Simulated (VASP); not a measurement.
# MoS2 (P6_3/mmc) in VASP: single point with r2SCAN+U

Aim: the single point of MoS2 with r2SCAN+U.

All numbers are computed with VASP 6.6.1; they aren't measurements. Logs are shortened: lines on timing, memory, paths and dates and some standing lists are left out, and cuts for length are marked.

## 1. The cell of the first run

Symmetry: P6_3/mmc, No. 194, hexagonal system. The conventional cell has a = 3.161 Å, b = 3.161 Å, c = 12.295 Å, α = 90.00°, β = 90.00°, γ = 120.00°. Mo (site symmetry -6m2) has 6 S at 2.37 Å and 6 Mo at 3.16 Å within 3.2 Å. S (site symmetry 3m) has 3 Mo at 2.37 Å and 7 S at 3.01 to 3.16 Å within 3.2 Å.

## 2. Single point, r2SCAN+U, collinear spin, zero start

File POSCAR:

```
MoS2
1.0
    3.1610015200      0.0000000000      0.0000000000
   -1.5805007600      2.7375076200      0.0000000000
    0.0000000000      0.0000000000     12.2949997000
Mo S
2 4
Direct
    0.3333333333      0.6666666667      0.2500000000
    0.6666666667      0.3333333333      0.7500000000
    0.3333333333      0.6666666667      0.6275000000
    0.6666666667      0.3333333333      0.1275000000
    0.3333333333      0.6666666667      0.8725000000
    0.6666666667      0.3333333333      0.3725000000
```

File INCAR.step1:

```
SYSTEM = MoS2
PREC = Accurate
ENCUT = 550
ISMEAR = 0
SIGMA = 0.05
LREAL = .False.
LASPH = .True.
NELM = 200
ISPIN = 2
MAGMOM = 0 0 0 0 0 0
LMAXMIX = 4
LDAU = .True.
LDAUTYPE = 1
LDAUL = 2 -1
LDAUU = 3 0
LDAUJ = 0.7 0
NBANDS = 39
GGA = PE
ALGO = Normal
EDIFF = 1E-5
LWAVE = .True.
LCHARG = .False.
GGA_COMPAT = .False.
```

File INCAR.step2:

```
SYSTEM = MoS2
PREC = Accurate
ENCUT = 550
EDIFF = 1E-6
ISMEAR = 0
SIGMA = 0.05
LREAL = .False.
LASPH = .True.
NELM = 200
ALGO = Normal
ISIF = 2
LWAVE = .False.
LCHARG = .False.
ISPIN = 2
MAGMOM = 0 0 0 0 0 0
LORBIT = 11
LMAXMIX = 4
LDAU = .True.
LDAUTYPE = 1
LDAUL = 2 -1
LDAUU = 3 0
LDAUJ = 0.7 0
LDAUPRINT = 1
METAGGA = R2SCAN
LMIXTAU = .True.
NBANDS = 39
ISTART = 1
GGA_COMPAT = .False.
```

File KPOINTS:

```
regular mesh
0
Gamma
  7 7 2
  0 0 0
```

Potentials or basis: VASP PAW PBE potentials, release 64 (Mo_sv, S).

Launch:

```bash
$ cat potpaw_PBE.64/Mo_sv/POTCAR potpaw_PBE.64/S/POTCAR > POTCAR
$ cp INCAR.step1 INCAR
$ mpirun -np 1 vasp_std > vasp.out
$ cp INCAR.step2 INCAR
$ mpirun -np 1 vasp_std > vasp.out
```

OUTCAR:

```text
SYSTEM = MoS2
   PREC = Accurate
   ENCUT = 550
   EDIFF = 1E-6
   ISMEAR = 0
   LREAL = .False.
   LASPH = .True.
   NELM = 200
   ISIF = 2
   ISPIN = 2
   LORBIT = 11
   METAGGA = R2SCAN
   ISTART = 1

 ion  position               nearest neighbor table
   1  0.333  0.667  0.250-   4 2.37   6 2.37   4 2.37   6 2.37   4 2.37   6 2.37
   2  0.667  0.333  0.750-   3 2.37   5 2.37   3 2.37   5 2.37   3 2.37   5 2.37
   3  0.333  0.667  0.627-   2 2.37   2 2.37   2 2.37
   4  0.667  0.333  0.127-   1 2.37   1 2.37   1 2.37
   5  0.333  0.667  0.873-   2 2.37   2 2.37   2 2.37
   6  0.667  0.333  0.373-   1 2.37   1 2.37   1 2.37

  LATTYP: Found a hexagonal cell.
 ALAT       =     3.1610015200
 C/A-ratio  =     3.8895899360

  Lattice vectors:

 A1 = (   3.1610015200,   0.0000000000,   0.0000000000)
 A2 = (  -1.5805007600,   2.7375076200,   0.0000000000)
 A3 = (   0.0000000000,   0.0000000000,  12.2949997000)

Analysis of symmetry for initial positions (statically):
=====================================================================
 Subroutine PRICEL returns:
 Original cell was already a primitive cell.

 Routine SETGRP: Setting up the symmetry group for a
 hexagonal supercell.

 Subroutine GETGRP returns: Found 24 space group operations
 (whereof 12 operations were pure point group operations)
 out of a pool of 24 trial point group operations.

The static configuration has the point symmetry D_3d.
 The point group associated with its full space group is D_6h.

Analysis of symmetry for dynamics (positions and initial velocities):
=====================================================================
 Subroutine PRICEL returns:
 Original cell was already a primitive cell.

 Routine SETGRP: Setting up the symmetry group for a
 hexagonal supercell.

 Subroutine GETGRP returns: Found 24 space group operations
 (whereof 12 operations were pure point group operations)
 out of a pool of 24 trial point group operations.

The dynamic configuration has the point symmetry D_3d.
 The point group associated with its full space group is D_6h.

Analysis of structural, dynamic, and magnetic symmetry:
=====================================================================
 Subroutine PRICEL returns:
 Original cell was already a primitive cell.

 Routine SETGRP: Setting up the symmetry group for a
 hexagonal supercell.

 Subroutine GETGRP returns: Found 24 space group operations
 (whereof 12 operations were pure point group operations)
 out of a pool of 24 trial point group operations.

The overall configuration has the point symmetry D_3d.
 The point group associated with its full space group is D_6h.

 Subroutine INISYM returns: Found 24 space group operations
 (whereof 12 operations are pure point group operations),
 and found     1 'primitive' translations

----------------------------------------------------------------------------------------

                                     Primitive cell

  volume of cell :     106.3919

  direct lattice vectors                    reciprocal lattice vectors
     3.161001520  0.000000000  0.000000000     0.316355432  0.182647893  0.000000000
    -1.580500760  2.737507620  0.000000000     0.000000000  0.365295787  0.000000000
     0.000000000  0.000000000 12.294999700     0.000000000  0.000000000  0.081333878

  length of vectors
     3.161001520  3.161001522 12.294999700     0.365295787  0.365295787  0.081333878

  position of ions in fractional coordinates (direct lattice)
     0.333333333  0.666666667  0.250000000
     0.666666667  0.333333333  0.750000000
     0.333333333  0.666666667  0.627500000
     0.666666667  0.333333333  0.127500000
     0.333333333  0.666666667  0.872500000
     0.666666667  0.333333333  0.372500000

  ion indices of the primitive-cell ions
   primitive index   ion index
                 1           1
                 2           2
                 3           3
[... 111 lines left out ...]

 onsite density matrix

spin component  1

  0.3971  0.0000  0.0000 -0.0000 -0.0000
  0.0000  0.3880  0.0000 -0.0000  0.0000
  0.0000  0.0000  0.4282 -0.0000  0.0000
 -0.0000 -0.0000 -0.0000  0.3880 -0.0000
 -0.0000  0.0000  0.0000 -0.0000  0.3971

spin component  2

  0.3971 -0.0000  0.0000 -0.0000 -0.0000
 -0.0000  0.3880 -0.0000 -0.0000 -0.0000
  0.0000 -0.0000  0.4282  0.0000  0.0000
 -0.0000 -0.0000  0.0000  0.3880  0.0000
 -0.0000 -0.0000  0.0000  0.0000  0.3971

 occupancies and eigenvectors

  o =  0.3880  v =  0.0000 -0.0000  0.0000 -1.0000 -0.0000  0.0000  0.0000  0.0000  0.0000  0.0000      0.0000  0.0000  0.0000  0.0000  0.0000  0.0000  0.0000  0.0000  0.0000  0.0000
  o =  0.3880  v =  0.0000  1.0000 -0.0000 -0.0000  0.0000  0.0000  0.0000  0.0000  0.0000  0.0000      0.0000  0.0000  0.0000  0.0000  0.0000  0.0000  0.0000  0.0000  0.0000  0.0000
  o =  0.3880  v =  0.0000  0.0000  0.0000  0.0000  0.0000  0.0000  0.0000 -0.0000  1.0000 -0.0000      0.0000  0.0000  0.0000  0.0000  0.0000  0.0000  0.0000  0.0000  0.0000  0.0000
  o =  0.3880  v =  0.0000  0.0000  0.0000  0.0000  0.0000  0.0000 -1.0000 -0.0000  0.0000  0.0000      0.0000  0.0000  0.0000  0.0000  0.0000  0.0000  0.0000  0.0000  0.0000  0.0000
  o =  0.3971  v =  0.0000 -0.0000 -0.0000  0.0000  1.0000  0.0000  0.0000  0.0000  0.0000  0.0000      0.0000  0.0000  0.0000  0.0000  0.0000  0.0000  0.0000  0.0000  0.0000  0.0000
  o =  0.3971  v =  1.0000  0.0000  0.0000  0.0000  0.0000  0.0000  0.0000  0.0000  0.0000  0.0000      0.0000  0.0000  0.0000  0.0000  0.0000  0.0000  0.0000  0.0000  0.0000  0.0000
  o =  0.3971  v =  0.0000  0.0000  0.0000  0.0000  0.0000  0.0000  0.0000 -0.0000  0.0000  1.0000      0.0000  0.0000  0.0000  0.0000  0.0000  0.0000  0.0000  0.0000  0.0000  0.0000
  o =  0.3971  v =  0.0000  0.0000  0.0000  0.0000  0.0000  1.0000  0.0000  0.0000  0.0000  0.0000      0.0000  0.0000  0.0000  0.0000  0.0000  0.0000  0.0000  0.0000  0.0000  0.0000
  o =  0.4282  v =  0.0000  0.0000  0.0000  0.0000  0.0000  0.0000  0.0000 -1.0000 -0.0000 -0.0000      0.0000  0.0000  0.0000  0.0000  0.0000  0.0000  0.0000  0.0000  0.0000  0.0000
  o =  0.4282  v =  0.0000  0.0000  1.0000 -0.0000  0.0000  0.0000  0.0000  0.0000  0.0000  0.0000      0.0000  0.0000  0.0000  0.0000  0.0000  0.0000  0.0000  0.0000  0.0000  0.0000

atom =   2  type =  1  l = 2

 onsite density matrix

spin component  1

  0.3971 -0.0000  0.0000 -0.0000 -0.0000
 -0.0000  0.3880  0.0000 -0.0000  0.0000
  0.0000  0.0000  0.4282 -0.0000  0.0000
 -0.0000 -0.0000 -0.0000  0.3880 -0.0000
 -0.0000  0.0000  0.0000 -0.0000  0.3971

spin component  2

  0.3971  0.0000  0.0000  0.0000 -0.0000
  0.0000  0.3880 -0.0000 -0.0000 -0.0000
  0.0000 -0.0000  0.4282  0.0000  0.0000
  0.0000 -0.0000  0.0000  0.3880  0.0000
 -0.0000 -0.0000  0.0000  0.0000  0.3971

 occupancies and eigenvectors

  o =  0.3880  v =  0.0000 -0.0000  0.0000 -1.0000 -0.0000  0.0000  0.0000  0.0000  0.0000  0.0000      0.0000  0.0000  0.0000  0.0000  0.0000  0.0000  0.0000  0.0000  0.0000  0.0000
  o =  0.3880  v =  0.0000 -1.0000 -0.0000  0.0000  0.0000  0.0000  0.0000  0.0000  0.0000  0.0000      0.0000  0.0000  0.0000  0.0000  0.0000  0.0000  0.0000  0.0000  0.0000  0.0000
  o =  0.3880  v =  0.0000  0.0000  0.0000  0.0000  0.0000  0.0000 -0.0000  0.0000 -1.0000  0.0000      0.0000  0.0000  0.0000  0.0000  0.0000  0.0000  0.0000  0.0000  0.0000  0.0000
  o =  0.3880  v =  0.0000  0.0000  0.0000  0.0000  0.0000  0.0000  1.0000 -0.0000 -0.0000  0.0000      0.0000  0.0000  0.0000  0.0000  0.0000  0.0000  0.0000  0.0000  0.0000  0.0000
  o =  0.3971  v =  0.0000  0.0000 -0.0000  0.0000  1.0000  0.0000  0.0000  0.0000  0.0000  0.0000      0.0000  0.0000  0.0000  0.0000  0.0000  0.0000  0.0000  0.0000  0.0000  0.0000
  o =  0.3971  v =  1.0000  0.0000  0.0000  0.0000  0.0000  0.0000  0.0000  0.0000  0.0000  0.0000      0.0000  0.0000  0.0000  0.0000  0.0000  0.0000  0.0000  0.0000  0.0000  0.0000
  o =  0.3971  v =  0.0000  0.0000  0.0000  0.0000  0.0000  0.0000 -0.0000 -0.0000 -0.0000  1.0000      0.0000  0.0000  0.0000  0.0000  0.0000  0.0000  0.0000  0.0000  0.0000  0.0000
  o =  0.3971  v =  0.0000  0.0000  0.0000  0.0000  0.0000  1.0000  0.0000  0.0000  0.0000  0.0000      0.0000  0.0000  0.0000  0.0000  0.0000  0.0000  0.0000  0.0000  0.0000  0.0000
  o =  0.4282  v =  0.0000  0.0000  0.0000  0.0000  0.0000  0.0000  0.0000  1.0000 -0.0000  0.0000      0.0000  0.0000  0.0000  0.0000  0.0000  0.0000  0.0000  0.0000  0.0000  0.0000
  o =  0.4282  v =  0.0000  0.0000 -1.0000 -0.0000 -0.0000  0.0000  0.0000  0.0000  0.0000  0.0000      0.0000  0.0000  0.0000  0.0000  0.0000  0.0000  0.0000  0.0000  0.0000  0.0000

 number of electron      51.9999998 magnetization       0.0000000

 Free energy of the ion-electron system (eV)
  ---------------------------------------------------
  ext. energy  EPLUGINS =         0.00000000
  ---------------------------------------------------
  free energy    TOTEN  =       -84.40514683 eV

  energy without entropy =      -84.40514683  energy(sigma->0) =      -84.40514683

 E-fermi :   8.1041     XC(G=0): -11.4750

 val. band max:        7.6817289281   @ k =   0.0000   0.0000   0.0000
 cond. band min:       8.7470226702   @ k =   0.2857   0.2857   0.0000
 fundamental gap:      1.0652937421
 Fermi energy:         8.1041151096

 spin component 1

 k-point     1 :       0.0000    0.0000    0.0000
  band No.  band energies     occupation
      1     -56.1596      1.00000
      2     -56.1596      1.00000
      3     -29.5928      1.00000
      4     -29.5927      1.00000
      5     -29.3751      1.00000
      6     -29.3751      1.00000
[... 645 lines left out ...]
     37      15.7044      0.00000
     38      15.7044      0.00000
 Fermi energy:         8.1041151096

 spin component 2

 k-point     1 :       0.0000    0.0000    0.0000
  band No.  band energies     occupation
      1     -56.1596      1.00000
      2     -56.1596      1.00000
      3     -29.5928      1.00000
      4     -29.5927      1.00000
      5     -29.3751      1.00000
      6     -29.3751      1.00000
[... 645 lines left out ...]
     37      15.7044      0.00000
     38      15.7044      0.00000
 [bands above 38 left out]

------------------------ aborting loop because EDIFF is reached ----------------------------------------

  FORCE on cell =-STRESS in cart. coord.  units (eV):
  Direction    XX          YY          ZZ          XY          YZ          ZX
  --------------------------------------------------------------------------------------
  -------------------------------------------------------------------------------------
  Total        4.9506136      4.9506136      8.5438304      0.0000000     -0.0000000      0.0000000
  in kB       74.5523005     74.5523006    128.6632853      0.0000000     -0.0000000      0.0000000
  external PRESSURE =      92.5892955 kB  Pullay stress =       0.0000000 kB

 VOLUME and BASIS-vectors are now :
 -----------------------------------------------------------------------------
  energy-cutoff  :      550.00
  volume of cell :      106.39
      direct lattice vectors                 reciprocal lattice vectors
     3.161001520  0.000000000  0.000000000     0.316355432  0.182647893  0.000000000
    -1.580500760  2.737507620  0.000000000     0.000000000  0.365295787  0.000000000
     0.000000000  0.000000000 12.294999700     0.000000000  0.000000000  0.081333878

 POSITION                                       TOTAL-FORCE (eV/Angst)
 -----------------------------------------------------------------------------------
     -0.00000      1.82501      3.07375         0.000000     -0.000000      0.000000
      1.58050      0.91250      9.22125        -0.000000      0.000000      0.000000
     -0.00000      1.82501      7.71511        -0.000000     -0.000000     -1.253102
      1.58050      0.91250      1.56761         0.000000      0.000000     -1.253102
     -0.00000      1.82501     10.72739        -0.000000      0.000000      1.253102
      1.58050      0.91250      4.57989         0.000000      0.000000      1.253102
 -----------------------------------------------------------------------------------
    total drift:                               -0.000000      0.000000     -0.000000

  FREE ENERGIE OF THE ION-ELECTRON SYSTEM (eV)
  ---------------------------------------------------
  free  energy   TOTEN  =       -84.4051468289 eV

  energy  without entropy=      -84.4051468289  energy(sigma->0) =      -84.40514683

 total charge

# of ion       s       p       d       tot
------------------------------------------
    1        2.302   6.245   3.940  12.487
    2        2.302   6.245   3.940  12.487
    3        1.355   2.400   0.000   3.755
    4        1.355   2.400   0.000   3.755
    5        1.355   2.400   0.000   3.755
    6        1.355   2.400   0.000   3.755
--------------------------------------------------
tot         10.025  22.090   7.880  39.994

 magnetization (x)

# of ion       s       p       d       tot
------------------------------------------
    1        0.000   0.000  -0.000  -0.000
    2        0.000   0.000  -0.000  -0.000
    3        0.000  -0.000   0.000  -0.000
    4        0.000  -0.000   0.000  -0.000
    5        0.000  -0.000   0.000  -0.000
    6        0.000  -0.000   0.000  -0.000
--------------------------------------------------
tot          0.000  -0.000  -0.000  -0.000
```

Wall time 13 min (1 thread of Oxide Virtual Turin-like, shared host); peak memory 0.31 GiB.

Results:

```
Free energy                                           : -84.4051 eV
Pressure                                              : 9.3 GPa
Largest force                                         : 1.253 eV/Å
Band gap on the k mesh                                : 1.07 eV (least direct gap 2.15 eV)
Net moment                                            : 0.00 μB per cell
Valence electrons inside the program's atomic spheres : Mo 12.49; S 3.75
```

Forces on the atoms (eV/Å):
```
Mo   0.000  0.000  0.000
Mo   0.000  0.000  0.000
S    0.000  0.000 -1.253
S    0.000  0.000 -1.253
S    0.000  0.000  1.253
S    0.000  0.000  1.253
```

Stress tensor (GPa, compression positive):
```
 7.46  0.00  0.00
 0.00  7.46  0.00
 0.00  0.00 12.87
```

Eigenvalues of the final occupation matrices:
| site | spin | trace | eigenvalues |
| --- | --- | --- | --- |
| site 1 d | 1 | 2.00 | 0.39 0.39 0.40 0.40 0.43 |
| site 1 d | 2 | 2.00 | 0.39 0.39 0.40 0.40 0.43 |
| site 2 d | 1 | 2.00 | 0.39 0.39 0.40 0.40 0.43 |
| site 2 d | 2 | 2.00 | 0.39 0.39 0.40 0.40 0.43 |

Caveat: the stress differs along the axes, from 7 to 13 GPa; the PAW data sets were made with another functional, which shifts forces and pressure a little. A k mesh can miss the band edges.
